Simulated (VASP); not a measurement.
# SiGe2 (Fmmm) in VASP: single point with PBE

Aim: the single point of SiGe2 with PBE.

Program: VASP 6.6.1. These are calculated values, not measurements. Logs are shortened: lines on timing, memory, paths and dates and some standing lists are left out, and cuts for length are marked.

## Step 1: The cell of the first run

Symmetry: Fmmm, No. 69, orthorhombic system. The conventional cell has a = 5.391 Å, b = 5.626 Å, c = 8.488 Å, α = 90.00°, β = 90.00°, γ = 90.00°. Si (site symmetry mmm) has 4 Ge at 2.55 Å within 3.4 Å. Ge (site symmetry 2/m) has 2 Si at 2.55 Å and 4 Ge at 2.70 to 2.81 Å within 3.4 Å.

The cell was generated, and may not be a known phase.

## Step 2: Single point, PBE

The input, INCAR:

```
SYSTEM = SiGe2
ALGO = Normal ; EDIFF = 1E-6
ENCUT = 500 ; GGA = PE
GGA_COMPAT = .False. ; ISIF = 2
ISMEAR = 0 ; LASPH = .True.
LCHARG = .True. ; LELF = .True.
LREAL = .False. ; LVHAR = .True.
LWAVE = .False. ; NBANDS = 23
NELM = 120 ; PREC = Accurate
SIGMA = 0.1
```

The input, KPOINTS:

```
k-points
0
Gamma
  14 14 14
  0 0 0
```

The input, POSCAR:

```
SiGe2
1.0
    0.0000000000      2.8129531260      4.2438148169
    2.6954141779      0.0000000000      4.2438148169
    2.6954141779      2.8129531260      0.0000000000
Si Ge
1 2
Direct
    0.5000000000      0.5000000000      0.5000000000
    0.0000000000      0.5000000000      0.5000000000
    0.5000000000      0.0000000000      0.0000000000
```

Potentials or basis: VASP PAW PBE potentials, release 64 (Si, Ge_d).

On the command line:

```sh
$ cat potpaw_PBE.64/Si/POTCAR potpaw_PBE.64/Ge_d/POTCAR > POTCAR
$ mpirun -np 1 vasp_std > vasp.out
```

OUTCAR:

```text
SYSTEM = SiGe2
   EDIFF = 1E-6
   ENCUT = 500
   GGA = PE
   ISIF = 2
   ISMEAR = 0
   LASPH = .True.
   LREAL = .False.
   NELM = 120
   PREC = Accurate

 ion  position               nearest neighbor table
   1  0.500  0.500  0.500-   2 2.55   3 2.55   3 2.55   2 2.55
   2  0.000  0.500  0.500-   1 2.55   1 2.55   3 2.70   3 2.70   3 2.81   3 2.81
   3  0.500  0.000  0.000-   1 2.55   1 2.55   2 2.70   2 2.70   2 2.81   2 2.81

  LATTYP: Found a face centered orthorhombic cell.
 ALAT       =     5.3908283558
 B/A-ratio  =     1.0436070082
 C/A-ratio  =     1.5744574068

  Lattice vectors:

 A1 = (   0.0000000000,   2.8129531260,   4.2438148169)
 A2 = (   2.6954141779,   0.0000000000,   4.2438148169)
 A3 = (   2.6954141779,   2.8129531260,   0.0000000000)

Analysis of symmetry for initial positions (statically):
=====================================================================
 Subroutine PRICEL returns:
 Original cell was already a primitive cell.

 Routine SETGRP: Setting up the symmetry group for a
 face centered orthorhombic supercell.

 Subroutine GETGRP returns: Found  8 space group operations
 (whereof  8 operations were pure point group operations)
 out of a pool of  8 trial point group operations.

The static configuration has the point symmetry D_2h.

Analysis of symmetry for dynamics (positions and initial velocities):
=====================================================================
 Subroutine PRICEL returns:
 Original cell was already a primitive cell.

 Routine SETGRP: Setting up the symmetry group for a
 face centered orthorhombic supercell.

 Subroutine GETGRP returns: Found  8 space group operations
 (whereof  8 operations were pure point group operations)
 out of a pool of  8 trial point group operations.

The dynamic configuration has the point symmetry D_2h.

 Subroutine INISYM returns: Found  8 space group operations
 (whereof  8 operations are pure point group operations),
 and found     1 'primitive' translations

----------------------------------------------------------------------------------------

                                     Primitive cell

  volume of cell :      64.3538

  direct lattice vectors                    reciprocal lattice vectors
     0.000000000  2.812953126  4.243814817    -0.185500249  0.177749140  0.117818525
     2.695414178  0.000000000  4.243814817     0.185500249 -0.177749140  0.117818525
     2.695414178  2.812953126  0.000000000     0.185500249  0.177749140 -0.117818525

  length of vectors
     5.091430986  5.027446846  3.895890512     0.282641653  0.282641653  0.282641653

  position of ions in fractional coordinates (direct lattice)
     0.500000000  0.500000000  0.500000000
     0.000000000  0.500000000  0.500000000
     0.500000000  0.000000000  0.000000000

  ion indices of the primitive-cell ions
   primitive index   ion index
                 1           1
                 2           2
                 3           3

----------------------------------------------------------------------------------------

 KPOINTS: k-points

Automatic generation of k-mesh.
 Grid dimensions read from file:
 generate k-points for:   14   14   14

 Generating k-lattice:

  Cartesian coordinates                     Fractional coordinates (reciprocal lattice)
    -0.013250018  0.012696367  0.008415609     0.071428571  0.000000000  0.000000000
     0.013250018 -0.012696367  0.008415609     0.000000000  0.071428571  0.000000000
     0.013250018  0.012696367 -0.008415609    -0.000000000 -0.000000000  0.071428571

  Length of vectors
     0.020188689  0.020188689  0.020188689

  Shift w.r.t. Gamma in fractional coordinates (k-lattice)
     0.000000000  0.000000000  0.000000000

 Subroutine IBZKPT returns following result:
 ===========================================

 Found    428 irreducible k-points:

 Following reciprocal coordinates:
            Coordinates               Weight
  0.000000  0.000000  0.000000      1.000000
  0.071429  0.000000  0.000000      8.000000
  0.142857 -0.000000  0.000000      8.000000
  0.214286  0.000000  0.000000      8.000000
  0.285714  0.000000  0.000000      8.000000
  0.357143  0.000000  0.000000      8.000000
[... 16 lines left out ...]
  0.214286  0.142857  0.000000      8.000000
  0.285714  0.142857  0.000000      8.000000
 [... further k-points ...]
   k-points           NKPTS =    428   k-points in BZ     NKDIM =    428   number of bands    NBANDS=     23
   number of dos      NEDOS =    301   number of ions     NIONS =      3
   total plane-waves  NPLWV =  44800
   dimension x,y,z NGX =    40 NGY =   40 NGZ =   28
   dimension x,y,z NGXF=    80 NGYF=   80 NGZF=   56
   ions per type =               1   2
   NGX,Y,Z   is equivalent  to a cutoff of  13.06, 13.23, 11.95 a.u.
   NGXF,Y,Z  is equivalent  to a cutoff of  26.12, 26.45, 23.90 a.u.
 SYSTEM =  SiGe2
   PREC   = accura    normal or accurate (medium, high low for compatibility)
   ISTART =      0    job   : 0-new  1-cont  2-samecut
   ICHARG =      2    charge: 1-file 2-atom 10-const
   ISPIN  =      1    spin polarized calculation?
   LNONCOLLINEAR =      F non collinear calculations
   LSORBIT =      F    spin-orbit coupling
   LASPH  =      T    aspherical Exc in radial PAW
   ENCUT  =  500.0 eV  36.75 Ry    6.06 a.u.   9.28  9.17  7.10*2*pi/ulx,y,z
   NELM   =    120;   NELMIN=  2; NELMDL= -5     # of ELM steps
   EDIFF  = 0.1E-05   stopping-criterion for ELM
   LREAL  =      F    real-space projection
   EDIFFG = 0.1E-04   stopping-criterion for IOM
   NSW    =      0    number of steps for IOM
   IBRION =     -1    ionic relax: 0-MD 1-quasi-New 2-CG
   NFREE  =      0    steps in history (QN), initial steepest desc. (CG)
   ISIF   =      2    stress and relaxation
   ISYM   =      2    0-nonsym 1-usesym 2-fastsym
   POTIM  = 0.5000    time-step for ionic-motion
   TEBEG  =    0.0;   TEEND  =   0.0 temperature during run
   PSTRESS=    0.0 pullay stress
   NELECT =      32.0000    total number of electrons
   NUPDOWN=      -1.0000    fix difference up-down
   EMIN   =  10.00;   EMAX   =-10.00  energy-range for DOS
   EFERMI =   0.00;   METHOD = LEGACY
   ISMEAR =     0;   SIGMA  =   0.10  broadening in eV -4-tet -1-fermi 0-gaus
   EFERMI_NEDOS =   21; number of points for ismear=-14 and -15
   IALGO  =     38    algorithm
   IMIX   =      4    mixing-type and parameters
     AMIX     =   0.40;   BMIX     =  1.00
     AMIX_MAG =   1.60;   BMIX_MAG =  1.00
  volume/ion in A,a.u.               =      21.45       144.76
  Fermi-wavevector in a.u.,A,eV,Ry     =   1.296980  2.450937 22.887144  1.682158
  Thomas-Fermi vector in A             =   2.428402
   LORBIT       =      0    0 simple, 1 ext, 2 COOP (PROOUT), +10 PAW based schemes
   GGA     = PE    functional components
   LHFCALC =     F    Hartree Fock is set to
   AEXX    =    0.0000 exact exchange contribution
   IVDW    =     0    specifies the selected vdW correction
   LEPSILON=     F    determine dielectric tensor
   LRPA    =     F    only Hartree local field effects (RPA)
 non-spin polarized calculation
 Gauss-broadening in eV      SIGMA  =   0.10
  energy-cutoff  :      500.00
  volume of cell :       64.35
 maximum number of plane-waves:      1654
 NGX is ok and might be reduce to    40
   NGX = 19   NGY = 19   NGZ = 15

 number of electron      31.9999980 magnetization

 Free energy of the ion-electron system (eV)
  ---------------------------------------------------
  ext. energy  EPLUGINS =         0.00000000
  ---------------------------------------------------
  free energy    TOTEN  =       -12.56680616 eV

  energy without entropy =      -12.55844102  energy(sigma->0) =      -12.56262359

 E-fermi :   5.2947     XC(G=0): -10.0985

 val. band max:        5.2935704668   @ k =  -0.2143   0.2143   0.0714
 cond. band min:       5.2947493334   @ k =   0.4286  -0.1429   0.2857
 fundamental gap:      0.0011788666
 Fermi energy:         5.2946812837

 k-point     1 :       0.0000    0.0000    0.0000
  band No.  band energies     occupation
      1     -19.4015      2.00000
      2     -19.3175      2.00000
      3     -19.2884      2.00000
      4     -19.2685      2.00000
      5     -19.2581      2.00000
      6     -19.2180      2.00000
[... 15 lines left out ...]
     22      11.2756      0.00000
     23      13.2559      0.00000

 k-point     2 :       0.0714    0.0000    0.0000
  band No.  band energies     occupation
      1     -19.3981      2.00000
      2     -19.3156      2.00000
      3     -19.2870      2.00000
      4     -19.2678      2.00000
      5     -19.2573      2.00000
      6     -19.2187      2.00000
[... 15 lines left out ...]
     22      10.9541      0.00000
     23      12.7765      0.00000

 k-point     3 :       0.1429   -0.0000    0.0000
  band No.  band energies     occupation
      1     -19.3882      2.00000
      2     -19.3099      2.00000
      3     -19.2830      2.00000
      4     -19.2656      2.00000
      5     -19.2548      2.00000
      6     -19.2208      2.00000
[... 15 lines left out ...]
     22      11.0099      0.00000
     23      11.9786      0.00000

 k-point     4 :       0.2143    0.0000    0.0000
  band No.  band energies     occupation
      1     -19.3720      2.00000
      2     -19.3009      2.00000
      3     -19.2768      2.00000
      4     -19.2620      2.00000
      5     -19.2508      2.00000
      6     -19.2243      2.00000
[... 15 lines left out ...]
     22      10.9102      0.00000
     23      12.5218      0.00000

 k-point     5 :       0.2857    0.0000    0.0000
  band No.  band energies     occupation
      1     -19.3504      2.00000
      2     -19.2892      2.00000
      3     -19.2692      2.00000
      4     -19.2567      2.00000
      5     -19.2455      2.00000
      6     -19.2288      2.00000
[... 15 lines left out ...]
     22      11.6798      0.00000
     23      12.2852      0.00000

 k-point     6 :       0.3571    0.0000    0.0000
  band No.  band energies     occupation
      1     -19.3243      2.00000
      2     -19.2757      2.00000
      3     -19.2612      2.00000
      4     -19.2495      2.00000
      5     -19.2397      2.00000
      6     -19.2343      2.00000
[... 15 lines left out ...]
     22      11.6913      0.00000
     23      13.0553      0.00000

 k-point     7 :       0.4286    0.0000    0.0000
  band No.  band energies     occupation
      1     -19.2947      2.00000
      2     -19.2612      2.00000
      3     -19.2537      2.00000
      4     -19.2415      2.00000
      5     -19.2407      2.00000
      6     -19.2358      2.00000
[... 353 lines left out ...]
     22      10.9077      0.00000
     23      12.2550      0.00000

 k-point    21 :      -0.0714    0.0714    0.0000
  band No.  band energies     occupation
      1     -19.3882      2.00000
      2     -19.3099      2.00000
      3     -19.2832      2.00000
      4     -19.2657      2.00000
      5     -19.2549      2.00000
      6     -19.2208      2.00000
[... 15 lines left out ...]
     22      10.8698      0.00000
     23      11.9297      0.00000

 k-point    22 :       0.1429    0.1429    0.0000
  band No.  band energies     occupation
      1     -19.4014      2.00000
      2     -19.3175      2.00000
      3     -19.2875      2.00000
      4     -19.2681      2.00000
      5     -19.2580      2.00000
      6     -19.2181      2.00000
[... 15 lines left out ...]
     22      11.3568      0.00000
     23      13.3339      0.00000

 k-point    23 :       0.2143    0.1429    0.0000
  band No.  band energies     occupation
      1     -19.3980      2.00000
      2     -19.3156      2.00000
      3     -19.2857      2.00000
      4     -19.2673      2.00000
      5     -19.2570      2.00000
      6     -19.2189      2.00000
[... 15 lines left out ...]
     22      11.1206      0.00000
     23      12.8846      0.00000

 k-point    24 :       0.2857    0.1429    0.0000
  band No.  band energies     occupation
      1     -19.3881      2.00000
      2     -19.3100      2.00000
      3     -19.2814      2.00000
      4     -19.2651      2.00000
      5     -19.2545      2.00000
      6     -19.2211      2.00000
[... 15 lines left out ...]
     22      11.7419      0.00000
     23      12.1352      0.00000

 [... further k-points ...]

------------------------ aborting loop because EDIFF is reached ----------------------------------------

  FORCE on cell =-STRESS in cart. coord.  units (eV):
  Direction    XX          YY          ZZ          XY          YZ          ZX
  --------------------------------------------------------------------------------------
  -------------------------------------------------------------------------------------
  Total       -0.0342327     -0.0361780     -0.0583657     -0.0000000      0.0000000      0.0000000
  in kB       -0.8522701     -0.9007021     -1.4530945     -0.0000000      0.0000000      0.0000000
  external PRESSURE =      -1.0686889 kB  Pullay stress =       0.0000000 kB

 VOLUME and BASIS-vectors are now :
 -----------------------------------------------------------------------------
  energy-cutoff  :      500.00
  volume of cell :       64.35
      direct lattice vectors                 reciprocal lattice vectors
     0.000000000  2.812953126  4.243814817    -0.185500249  0.177749140  0.117818525
     2.695414178  0.000000000  4.243814817     0.185500249 -0.177749140  0.117818525
     2.695414178  2.812953126  0.000000000     0.185500249  0.177749140 -0.117818525

 POSITION                                       TOTAL-FORCE (eV/Angst)
 -----------------------------------------------------------------------------------
      2.69541      2.81295      4.24381        -0.000000      0.000000      0.000000
      2.69541      1.40648      2.12191        -0.000000     -0.000000      0.000000
      0.00000      1.40648      2.12191         0.000000      0.000000      0.000000
 -----------------------------------------------------------------------------------
    total drift:                               -0.000000     -0.000000      0.000000

  FREE ENERGIE OF THE ION-ELECTRON SYSTEM (eV)
  ---------------------------------------------------
  free  energy   TOTEN  =       -12.5668061581 eV

  energy  without entropy=      -12.5584410237  energy(sigma->0) =      -12.56262359
```

Run time: 16 min. Hardware: 1 thread of Oxide Virtual Turin-like, shared host; peak memory 0.56 GiB.

Results:

```yaml
Free_energy: -12.5668 eV
Pressure: -0.1 GPa
Band_gap_on_the_k_mesh: zero (bands 16 and 17 overlap by 2.90 eV)
```

Levels at points of the mesh, in eV from the Fermi level:
```csv
k point,band 13,band 14,band 15,band 16,band 17,band 18,band 19,band 20
"(0.00, 0.00, 0.00)",-4.27,-3.71,-1.55,-1.16,-1.00,1.29,3.68,4.02
"(0.50, 0.00, 0.00)",-5.47,-3.76,-0.05,0.65,0.87,1.82,2.54,2.78
"(0.50, 0.50, 0.00)",-4.62,-2.01,-1.96,0.43,2.78,3.06,4.12,4.45
"(0.50, 0.00, 0.50)",-7.80,-4.36,-3.08,-1.43,0.18,1.36,2.03,2.79
"(0.00, 0.50, 0.50)",-5.62,-5.27,-3.80,-3.56,-0.21,1.94,4.28,5.07
```
